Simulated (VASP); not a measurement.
# PtF2 (Cmmm) in VASP: single point with PBE

Aim: the single point of PtF2 with PBE.

Everything below comes from runs of VASP 6.6.1. Logs are shortened: lines on timing, memory, paths and dates and some standing lists are left out, and cuts for length are marked.

## Step 1: The cell of the first run

Symmetry: Cmmm, No. 65, orthorhombic system. The conventional cell has a = 5.931 Å, b = 6.852 Å, c = 3.112 Å, α = 90.00°, β = 90.00°, γ = 90.00°. Pt (site symmetry mmm) has 4 F at 2.02 Å within 2.7 Å. F (site symmetry 2mm) has 2 Pt at 2.02 Å and 1 F at 2.58 Å within 2.7 Å.

The cell was generated, and may not be a known phase.

## Step 2: Single point, PBE

INCAR reads:

```
SYSTEM = PtF2
PREC = Accurate
ENCUT = 700
EDIFF = 1E-6
ISMEAR = 0
SIGMA = 0.02
LREAL = .False.
LASPH = .True.
NELM = 120
ALGO = Normal
ISIF = 2
LWAVE = .False.
LCHARG = .False.
GGA = PE
NBANDS = 23
GGA_COMPAT = .False.
```

KPOINTS reads:

```
regular mesh
0
Gamma
  6 6 10
  0 0 0
```

POSCAR reads:

```
PtF2
1.0
    2.9654043023     -3.4257843613      0.0000000000
    2.9654043023      3.4257843613      0.0000000000
    0.0000000000      0.0000000000      3.1122237410
Pt F
1 2
Direct
    0.0000000000      0.0000000000      0.0000000000
    0.7827287676      0.7827287676      0.5000000000
    0.2172712324      0.2172712324      0.5000000000
```

Potentials or basis: VASP PAW PBE potentials, release 64 (Pt_sv_GW, F).

On the command line:

```console
> cat potpaw_PBE.64/Pt_sv_GW/POTCAR potpaw_PBE.64/F/POTCAR > POTCAR
> mpirun -np 1 vasp_std > vasp.out
```

OUTCAR:

```text
SYSTEM = PtF2
   PREC = Accurate
   ENCUT = 700
   EDIFF = 1E-6
   ISMEAR = 0
   LREAL = .False.
   LASPH = .True.
   NELM = 120
   ISIF = 2
   GGA = PE

 ion  position               nearest neighbor table
   1  0.000  0.000  0.000-   2 2.02   3 2.02   2 2.02   3 2.02
   2  0.783  0.783  0.500-   1 2.02   1 2.02
   3  0.217  0.217  0.500-   1 2.02   1 2.02

  LATTYP: Found a base centered orthorhombic cell.
 ALAT       =     5.9308086046
 B/A-ratio  =     1.1552503511
 C/A-ratio  =     0.5247553830

  Lattice vectors:

 A1 = (   2.9654043023,  -3.4257843613,   0.0000000000)
 A2 = (   2.9654043023,   3.4257843613,   0.0000000000)
 A3 = (   0.0000000000,   0.0000000000,   3.1122237410)

Analysis of symmetry for initial positions (statically):
=====================================================================
 Subroutine PRICEL returns:
 Original cell was already a primitive cell.

 Routine SETGRP: Setting up the symmetry group for a
 base centered orthorhombic supercell.

 Subroutine GETGRP returns: Found  8 space group operations
 (whereof  8 operations were pure point group operations)
 out of a pool of  8 trial point group operations.

The static configuration has the point symmetry D_2h.

Analysis of symmetry for dynamics (positions and initial velocities):
=====================================================================
 Subroutine PRICEL returns:
 Original cell was already a primitive cell.

 Routine SETGRP: Setting up the symmetry group for a
 base centered orthorhombic supercell.

 Subroutine GETGRP returns: Found  8 space group operations
 (whereof  8 operations were pure point group operations)
 out of a pool of  8 trial point group operations.

The dynamic configuration has the point symmetry D_2h.

 Subroutine INISYM returns: Found  8 space group operations
 (whereof  8 operations are pure point group operations),
 and found     1 'primitive' translations

----------------------------------------------------------------------------------------

                                     Primitive cell

  volume of cell :      63.2331

  direct lattice vectors                    reciprocal lattice vectors
     2.965404302 -3.425784361  0.000000000     0.168611073 -0.145951977  0.000000000
     2.965404302  3.425784361  0.000000000     0.168611073  0.145951977  0.000000000
     0.000000000  0.000000000  3.112223741     0.000000000  0.000000000  0.321313660

  length of vectors
     4.530962499  4.530962499  3.112223741     0.223005994  0.223005994  0.321313660

[... 82 lines left out ...]
   EDIFF  = 0.1E-05   stopping-criterion for ELM
   LREAL  =      F    real-space projection
   EDIFFG = 0.1E-04   stopping-criterion for IOM
   NSW    =      0    number of steps for IOM
   IBRION =     -1    ionic relax: 0-MD 1-quasi-New 2-CG
   NFREE  =      0    steps in history (QN), initial steepest desc. (CG)
   ISIF   =      2    stress and relaxation
   ISYM   =      2    0-nonsym 1-usesym 2-fastsym
   POTIM  = 0.5000    time-step for ionic-motion
   TEBEG  =    0.0;   TEEND  =   0.0 temperature during run
   PSTRESS=    0.0 pullay stress
   NELECT =      32.0000    total number of electrons
   NUPDOWN=      -1.0000    fix difference up-down
   EMIN   =  10.00;   EMAX   =-10.00  energy-range for DOS
   EFERMI =   0.00;   METHOD = LEGACY
   ISMEAR =     0;   SIGMA  =   0.02  broadening in eV -4-tet -1-fermi 0-gaus
   EFERMI_NEDOS =   21; number of points for ismear=-14 and -15
   IALGO  =     38    algorithm
   IMIX   =      4    mixing-type and parameters
     AMIX     =   0.40;   BMIX     =  1.00
     AMIX_MAG =   1.60;   BMIX_MAG =  1.00
  volume/ion in A,a.u.               =      21.08       142.24
  Fermi-wavevector in a.u.,A,eV,Ry     =   1.304598  2.465332 23.156774  1.701975
  Thomas-Fermi vector in A             =   2.435523
   LORBIT       =      0    0 simple, 1 ext, 2 COOP (PROOUT), +10 PAW based schemes
   GGA     = PE    functional components
   LHFCALC =     F    Hartree Fock is set to
   AEXX    =    0.0000 exact exchange contribution
   IVDW    =     0    specifies the selected vdW correction
   LEPSILON=     F    determine dielectric tensor
   LRPA    =     F    only Hartree local field effects (RPA)
 non-spin polarized calculation
 Gauss-broadening in eV      SIGMA  =   0.02
  energy-cutoff  :      700.00
  volume of cell :       63.23
 maximum number of plane-waves:      2688
   NGX = 19   NGY = 19   NGZ = 13

 number of electron      32.0000001 magnetization

 Free energy of the ion-electron system (eV)
  ---------------------------------------------------
  ext. energy  EPLUGINS =         0.00000000
  ---------------------------------------------------
  free energy    TOTEN  =       -12.15778804 eV

  energy without entropy =      -12.15778804  energy(sigma->0) =      -12.15778804

 E-fermi :  -0.3825     XC(G=0):  -8.0435

 val. band max:       -0.5203788459   @ k =   0.5000   0.5000   0.0000
 cond. band min:       0.7215064725   @ k =   0.3333   0.1667   0.5000
 fundamental gap:      1.2418853183
 Fermi energy:        -0.3824883153

 k-point     1 :       0.0000    0.0000    0.0000
  band No.  band energies     occupation
      1     -98.1299      2.00000
      2     -52.8024      2.00000
      3     -52.6224      2.00000
      4     -51.3887      2.00000
      5     -24.6551      2.00000
      6     -24.0074      2.00000
[... 613 lines left out ...]
     22      14.3945      0.00000
     23      15.6477      0.00000

 [... further k-points ...]

------------------------ aborting loop because EDIFF is reached ----------------------------------------

  FORCE on cell =-STRESS in cart. coord.  units (eV):
  Direction    XX          YY          ZZ          XY          YZ          ZX
  --------------------------------------------------------------------------------------
  -------------------------------------------------------------------------------------
  Total        0.0047917     -0.1284212      0.1147552      0.0000000      0.0000000      0.0000000
  in kB        0.1214108     -3.2538868      2.9076228      0.0000000      0.0000000      0.0000000
  external PRESSURE =      -0.0749511 kB  Pullay stress =       0.0000000 kB

 VOLUME and BASIS-vectors are now :
 -----------------------------------------------------------------------------
  energy-cutoff  :      700.00
  volume of cell :       63.23
      direct lattice vectors                 reciprocal lattice vectors
     2.965404302 -3.425784361  0.000000000     0.168611073 -0.145951977  0.000000000
     2.965404302  3.425784361  0.000000000     0.168611073  0.145951977  0.000000000
     0.000000000  0.000000000  3.112223741     0.000000000  0.000000000  0.321313660

 POSITION                                       TOTAL-FORCE (eV/Angst)
 -----------------------------------------------------------------------------------
      0.00000      0.00000      0.00000        -0.000000      0.000000      0.000000
      4.64221      0.00000      1.55611        -0.060958      0.000000      0.000000
      1.28859      0.00000      1.55611         0.060958      0.000000      0.000000
 -----------------------------------------------------------------------------------
    total drift:                               -0.000000     -0.000000      0.000000

  FREE ENERGIE OF THE ION-ELECTRON SYSTEM (eV)
  ---------------------------------------------------
  free  energy   TOTEN  =       -12.1577880426 eV

  energy  without entropy=      -12.1577880426  energy(sigma->0) =      -12.15778804
```

It took 85 s on 1 thread of Intel Xeon Platinum 8488C (Sapphire Rapids), shared host; peak memory 0.32 GiB.

Results:

```yaml
Free_energy: -12.1578 eV
Pressure: 0.0 GPa
Largest_force: 0.061 eV/Å
Band_gap_on_the_k_mesh: 1.24 eV (least direct gap 1.36 eV)
```

Forces in eV/Å, atoms in the order of the input:
```
Pt   0.000  0.000  0.000
F   -0.061  0.000  0.000
F    0.061  0.000  0.000
```

Caveat: spin-orbit coupling is left out, which moves the levels of the heavy elements.
